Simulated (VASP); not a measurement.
MgZr2O3:

```
CELL_PARAMETERS angstrom
2.14410 1.23790 4.98478
-2.14410 1.23790 4.98478
0.00000 -2.47579 4.98478
ATOMIC_POSITIONS crystal
Mg 0.50000 0.50000 0.50000
Zr 0.17315 0.17315 0.17315
Zr 0.82685 0.82685 0.82685
O 0.50000 0.50000 0.00000
O 0.00000 0.50000 0.50000
O 0.50000 0.00000 0.50000
```

The cell was generated, and may not be a known phase.

```yaml
Program: VASP 6.6.1
Task: relaxation of cell and atoms
Functional: PBE
Potentials_or_basis: VASP PAW PBE potentials, release 64 (Mg, Zr_sv, O)
Cutoff: 600 eV
k_mesh: 3 × 3 × 3
Occupations: gaussian, width 0.15 eV
Spin: no spin polarisation
```

At the start: pressure 27.4 GPa; volume 13.23 Å³/atom.

**Question.** Where does the relaxation end?

**Answer.** Over 16 steps the energy falls by 3042.5 meV/atom and the volume is 13.24 Å³/atom (+0.1 %); space group R-3m (No. 166, to 0.1 Å) before and after.

The path:
| step | energy change (eV) | largest force (eV/Å) | pressure (GPa) | volume (Å³) |
| --- | --- | --- | --- | --- |
| 1 | 0.0000 | 2.4577 | 27.40 | 79.38 |
| 2 | -13.4704 | 4.4398 | -20.66 | 101.42 |
| 3 | -15.2712 | 3.5946 | -26.94 | 107.10 |
| 4 | -15.0110 | 4.0764 | -25.35 | 105.64 |
| 5 | -14.4177 | 8.9694 | 39.27 | 75.14 |
| 6 | -17.7810 | 0.2683 | -11.20 | 90.43 |
| 7 | -17.8133 | 0.7204 | -9.09 | 89.35 |
| 8 | -17.8184 | 0.9157 | -8.11 | 88.88 |
| 9 | -18.1734 | 1.0911 | 1.54 | 81.12 |
| 10 | -18.1778 | 1.0881 | 2.91 | 80.16 |
| 11 | -18.1864 | 0.5967 | -2.65 | 80.36 |
| 12 | -18.2207 | 0.1747 | -0.21 | 80.27 |
| 13 | -18.2419 | 0.1017 | -0.59 | 80.10 |
| 14 | -18.2534 | 0.0553 | -0.98 | 79.88 |
| 15 | -18.2518 | 0.2109 | 1.37 | 78.80 |
| 16 | -18.2548 | 0.0516 | -0.04 | 79.44 |

Final structure:
```xyz
6
Lattice="2.7577 1.5921 3.0156 -2.7577 1.5921 3.0156 0.0000 -3.1843 3.0156" Properties=species:S:1:pos:R:3 pbc="T T T"
Mg    0.0000    0.0000    4.5233
Zr    0.0000    0.0000    1.6035
Zr    0.0000    0.0000    7.4432
O     0.0000    1.5921    3.0156
O    -1.3788   -0.7961    3.0156
O     1.3788   -0.7961    3.0156
```

Caveat: the k points lie up to 0.50 Å⁻¹ apart in the final cell, too coarse for converged energies and pressures of a metal; a cell axis changed by over 15 % at a fixed basis, so the end point is rough; the relaxation stopped at a loose force limit of 0.08 eV/Å, so its end isn't a converged minimum.

Time and hardware: the PBE cell relaxation behind this (6 atoms in its input) needed 16 min on one MPI rank of Intel Xeon 8259CL. Command: `mpirun -np 1 vasp_std > vasp.out`. The host was shared with other jobs.
